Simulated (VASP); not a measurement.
# Te2Mo in VASP: single point with PBEsol

Aim: the single point of Te2Mo with PBEsol.

Everything below comes from runs of VASP 6.6.1. Logs are shortened: lines on timing, memory, paths and dates and some standing lists are left out, and cuts for length are marked.

**1. The cell of the first run**

The cell holds a sheet with vacuum, 3 atoms: a = 3.491 Å, b = 3.491 Å, c = 31.040 Å, α = 90.00°, β = 90.00°, γ = 120.00°.

**2. Single point, PBEsol**

Contents of INCAR:

```
PREC = Accurate
ENCUT = 400
EDIFF = 1E-6
ISMEAR = 0
SIGMA = 0.03
LREAL = F
LASPH = T
NELM = 120
ALGO = Normal
ISIF = 2
LWAVE = F
LCHARG = T
LDIPOL = T
IDIPOL = 3
DIPOL = 0.5 0.5 0.284
GGA = PS
LELF = T
LVHAR = T
LVACPOTAV = T
NBANDS = 20
GGA_COMPAT = F
NELMDL = -8
```

Contents of KPOINTS:

```
regular mesh
0
Gamma
  12 12 1
```

Contents of POSCAR:

```
Te2Mo
1.0
    3.4910011013      0.0000000000      0.0000000000
   -1.7455005507      3.0232956384      0.0000000000
    0.0000000000      0.0000000000     31.0400000020
Te Mo
2 1
Direct
    0.6666666667      0.3333333333      0.2257304299
    0.6666666667      0.3333333333      0.3419242092
    0.3333333333      0.6666666667      0.2838273196
```

Potentials or basis: VASP PAW PBE potentials, release 64 (Te, Mo_sv).

Launch:

```
$ cat potpaw_PBE.64/Te/POTCAR potpaw_PBE.64/Mo_sv/POTCAR > POTCAR
$ mpirun -np 1 vasp_std > vasp.out
```

OUTCAR:

```text
PREC = Accurate
   ENCUT = 400
   EDIFF = 1E-6
   ISMEAR = 0
   LREAL = F
   LASPH = T
   NELM = 120
   ISIF = 2
   GGA = PS
   NELMDL = -8

 ion  position               nearest neighbor table
   1  0.667  0.333  0.226-   3 2.70   3 2.70   3 2.70   2 3.61
   2  0.667  0.333  0.342-   3 2.70   3 2.70   3 2.70   1 3.61
   3  0.333  0.667  0.284-   2 2.70   2 2.70   2 2.70   1 2.70   1 2.70   1 2.70

  LATTYP: Found a hexagonal cell.
 ALAT       =     3.4910011013
 C/A-ratio  =     8.8914323145

  Lattice vectors:

 A1 = (   3.4910011013,   0.0000000000,   0.0000000000)
 A2 = (  -1.7455005507,   3.0232956384,   0.0000000000)
 A3 = (   0.0000000000,   0.0000000000,  31.0400000020)

Analysis of symmetry for initial positions (statically):
=====================================================================
 Subroutine PRICEL returns:
 Original cell was already a primitive cell.

 Routine SETGRP: Setting up the symmetry group for a
 hexagonal supercell.

 Subroutine GETGRP returns: Found 12 space group operations
 (whereof  6 operations were pure point group operations)
 out of a pool of 24 trial point group operations.

The static configuration has the point symmetry C_3v.
 The point group associated with its full space group is D_3h.

Analysis of symmetry for dynamics (positions and initial velocities):
=====================================================================
 Subroutine PRICEL returns:
 Original cell was already a primitive cell.

 Routine SETGRP: Setting up the symmetry group for a
 hexagonal supercell.

 Subroutine GETGRP returns: Found 12 space group operations
 (whereof  6 operations were pure point group operations)
 out of a pool of 24 trial point group operations.

The dynamic configuration has the point symmetry C_3v.
 The point group associated with its full space group is D_3h.

 Subroutine INISYM returns: Found 12 space group operations
 (whereof  6 operations are pure point group operations),
 and found     1 'primitive' translations

----------------------------------------------------------------------------------------

                                     Primitive cell

  volume of cell :     327.6064

  direct lattice vectors                    reciprocal lattice vectors
     3.491001101  0.000000000  0.000000000     0.286450783  0.165382437  0.000000000
    -1.745500551  3.023295638  0.000000000     0.000000000  0.330764874  0.000000000
[... 83 lines left out ...]
   EDIFFG = 0.1E-04   stopping-criterion for IOM
   NSW    =      0    number of steps for IOM
   IBRION =     -1    ionic relax: 0-MD 1-quasi-New 2-CG
   NFREE  =      0    steps in history (QN), initial steepest desc. (CG)
   ISIF   =      2    stress and relaxation
   ISYM   =      2    0-nonsym 1-usesym 2-fastsym
   POTIM  = 0.5000    time-step for ionic-motion
   TEBEG  =    0.0;   TEEND  =   0.0 temperature during run
   PSTRESS=    0.0 pullay stress
   NELECT =      26.0000    total number of electrons
   NUPDOWN=      -1.0000    fix difference up-down
   EMIN   =  10.00;   EMAX   =-10.00  energy-range for DOS
   EFERMI =   0.00;   METHOD = LEGACY
   ISMEAR =     0;   SIGMA  =   0.03  broadening in eV -4-tet -1-fermi 0-gaus
   EFERMI_NEDOS =   21; number of points for ismear=-14 and -15
   IALGO  =     38    algorithm
   IMIX   =      4    mixing-type and parameters
     AMIX     =   0.40;   BMIX     =  1.00
     AMIX_MAG =   1.60;   BMIX_MAG =  1.00
  volume/ion in A,a.u.               =     109.20       736.93
  Fermi-wavevector in a.u.,A,eV,Ry     =   0.703529  1.329477  6.734240  0.494953
  Thomas-Fermi vector in A             =   1.788524
   LORBIT       =      0    0 simple, 1 ext, 2 COOP (PROOUT), +10 PAW based schemes
   GGA     = PS    functional components
   LHFCALC =     F    Hartree Fock is set to
   AEXX    =    0.0000 exact exchange contribution
   IVDW    =     0    specifies the selected vdW correction
   LEPSILON=     F    determine dielectric tensor
   LRPA    =     F    only Hartree local field effects (RPA)
 non-spin polarized calculation
 Gauss-broadening in eV      SIGMA  =   0.03
  energy-cutoff  :      400.00
  volume of cell :      327.61
 maximum number of plane-waves:      5988
 NGX is ok and might be reduce to    24

 dipolmoment           0.000000      0.000000     -0.000005 electrons x Angstroem

 number of electron      26.0000005 magnetization

 dipolmoment           0.000000      0.000000      0.000001 electrons x Angstroem

 Free energy of the ion-electron system (eV)
  ---------------------------------------------------
  ext. energy  EPLUGINS =         0.00000000
  ---------------------------------------------------
  free energy    TOTEN  =       -19.61334799 eV

  energy without entropy =      -19.61334799  energy(sigma->0) =      -19.61334799

 E-fermi :  -1.6796     XC(G=0):  -2.7535

 val. band max:       -2.0132467647   @ k =   0.3333   0.3333   0.0000
 cond. band min:      -0.8112296156   @ k =   0.3333   0.3333   0.0000
 fundamental gap:      1.2020171490
 Fermi energy:        -1.6795803994

 k-point     1 :       0.0000    0.0000    0.0000
  band No.  band energies     occupation
      1     -62.5366      2.00000
      2     -36.7552      2.00000
      3     -36.5999      2.00000
      4     -36.5999      2.00000
      5     -14.7961      2.00000
      6     -13.8220      2.00000
[... 426 lines left out ...]
     19       3.1575      0.00000
     20       5.3495      0.00000

------------------------ aborting loop because EDIFF is reached ----------------------------------------

  FORCE on cell =-STRESS in cart. coord.  units (eV):
  Direction    XX          YY          ZZ          XY          YZ          ZX
  --------------------------------------------------------------------------------------
  -------------------------------------------------------------------------------------
  Total       -0.0382151     -0.0382151      0.0148573      0.0000000      0.0000000     -0.0000000
  in kB       -0.1868930     -0.1868930      0.0726607      0.0000000      0.0000000     -0.0000000
  external PRESSURE =      -0.1003751 kB  Pullay stress =       0.0000000 kB

 VOLUME and BASIS-vectors are now :
 -----------------------------------------------------------------------------
  energy-cutoff  :      400.00
  volume of cell :      327.61
      direct lattice vectors                 reciprocal lattice vectors
     3.491001101  0.000000000  0.000000000     0.286450783  0.165382437  0.000000000
    -1.745500551  3.023295638  0.000000000     0.000000000  0.330764874  0.000000000
     0.000000000  0.000000000 31.040000002     0.000000000  0.000000000  0.032216495

 POSITION                                       TOTAL-FORCE (eV/Angst)
 -----------------------------------------------------------------------------------
      1.74550      1.00777      7.00667         0.000000      0.000000     -0.032697
      1.74550      1.00777     10.61333         0.000000      0.000000      0.032697
     -0.00000      2.01553      8.81000        -0.000000     -0.000000      0.000000
 -----------------------------------------------------------------------------------
    total drift:                                0.000000     -0.000000     -0.000063

  FREE ENERGIE OF THE ION-ELECTRON SYSTEM (eV)
  ---------------------------------------------------
  free  energy   TOTEN  =       -19.6133479919 eV

  energy  without entropy=      -19.6133479919  energy(sigma->0) =      -19.61334799

 vacuum level on the upper side and lower side of the slab         2.926         2.926
```

stdout:

```text
POSCAR found type information on POSCAR TeMo
 POSCAR found :  2 types and       3 ions
 scaLAPACK will be used
 -----------------------------------------------------------------------------
[... 23 lines left out ...]
|     Did not find any points to average over, which means that no vacuum     |
|     field-free region was found. Please increase the size of  your cell     |
|     in the dimension of the dipole correction to obtain accurate            |
|     workfunction values.                                                    |
|                                                                             |
 -----------------------------------------------------------------------------
```

It took 5.4 min on 1 thread of Intel Xeon 8481C, shared host; peak memory 0.38 GiB.

Results:

```
Free energy            : -19.6133 eV
Largest force          : 0.033 eV/Å
Band gap on the k mesh : 1.20 eV
```

Forces on the atoms (eV/Å):
```
Te   0.000  0.000 -0.033
Te   0.000  0.000  0.033
Mo   0.000  0.000  0.000
```

Caveat: the PAW data sets were made with another functional, which shifts forces and pressure a little; spin-orbit coupling is left out, which moves the levels of the heavy elements.
